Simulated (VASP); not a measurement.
A run of VASP 6.6.1 is set up as follows.

The input POSCAR:

```
TiO2
1.0
   -4.5228588644      4.5228588644      1.9561150316
    4.5228588644     -4.5228588644      1.9561150316
    4.5228588644      4.5228588644     -1.9561150316
Ti O
4 8
Direct
    0.2892026066      0.0134814755      0.3026840822
    0.0134814755      0.7107973934      0.7242788689
    0.9865185245      0.2892026066      0.2757211311
    0.7107973934      0.9865185245      0.6973159178
    0.4847592826      0.1531273425      0.6378866251
    0.1557008159      0.8422061402     -0.0020930438
    0.1531273425      0.5152407174      0.6683680599
    0.1577938598      0.1557008159      0.3134946757
    0.8422061402      0.8442991841      0.6865053243
    0.8468726575      0.4847592826      0.3316319401
    0.8442991841      0.1577938598      1.0020930438
    0.5152407174      0.8468726575      0.3621133749
```

INCAR.step1

```
  PREC = Accurate
  ENCUT = 520
  ISMEAR = 0
  SIGMA = 0.02
  LREAL = False
  LASPH = True
  NELM = 60
  NBANDS = 60
  GGA = PE
  ALGO = Normal
  EDIFF = 1E-4
  LWAVE = True
  LCHARG = False
  KPAR = 4
```

The input INCAR.step2:

```
  PREC = Accurate
  ENCUT = 520
  EDIFF = 1E-6
  ISMEAR = 0
  SIGMA = 0.02
  LREAL = False
  LASPH = True
  NELM = 60
  ALGO = Normal
  ISIF = 2
  LWAVE = False
  LCHARG = False
  METAGGA = R2SCAN
  LMIXTAU = True
  NBANDS = 60
  ISTART = 1
  KPAR = 4
```

KPOINTS

```
Automatic mesh
0
Gamma
  8 8 8
```

Potentials or basis: VASP PAW PBE potentials, release 64 (Ti_sv, O).

Launch:

```sh
$ cat potpaw_PBE.64/Ti_sv/POTCAR potpaw_PBE.64/O/POTCAR > POTCAR
$ cp INCAR.step1 INCAR
$ mpirun -np 4 vasp_std > vasp.out
$ cp INCAR.step2 INCAR
$ mpirun -np 4 vasp_std > vasp.out
```

Q: Estimate the band gap on the k mesh.

A: 2.57 eV (least direct gap 3.00 eV).

Q: Predict the pressure.

A: -15.9 GPa.

Forces in eV/Å, atoms in the order of the input:
```
Ti  -0.144  0.164  0.000
Ti  -0.164 -0.144  0.000
Ti   0.164  0.144  0.000
Ti   0.144 -0.164  0.000
O   -0.010  0.014  0.000
O    0.126  0.141  0.000
O   -0.014 -0.010  0.000
O    0.141 -0.126  0.000
O   -0.141  0.126  0.000
O    0.014  0.010  0.000
O   -0.126 -0.141  0.000
O    0.010 -0.014  0.000
```

Caveat: the cell differs from its parent crystal (equal strain along all axes, cell held: +4.0 %, then relaxed in part); the stress differs along the axes, from -19 to -14 GPa; the PAW data sets were made with another functional, which shifts forces and pressure a little. A k mesh can miss the band edges.

Time and hardware: the r2SCAN single point behind this (12 atoms in its input) took 52 min of wall time on 4 MPI ranks of virtual AMD Turin. The host was shared with other jobs, which can slow a run.
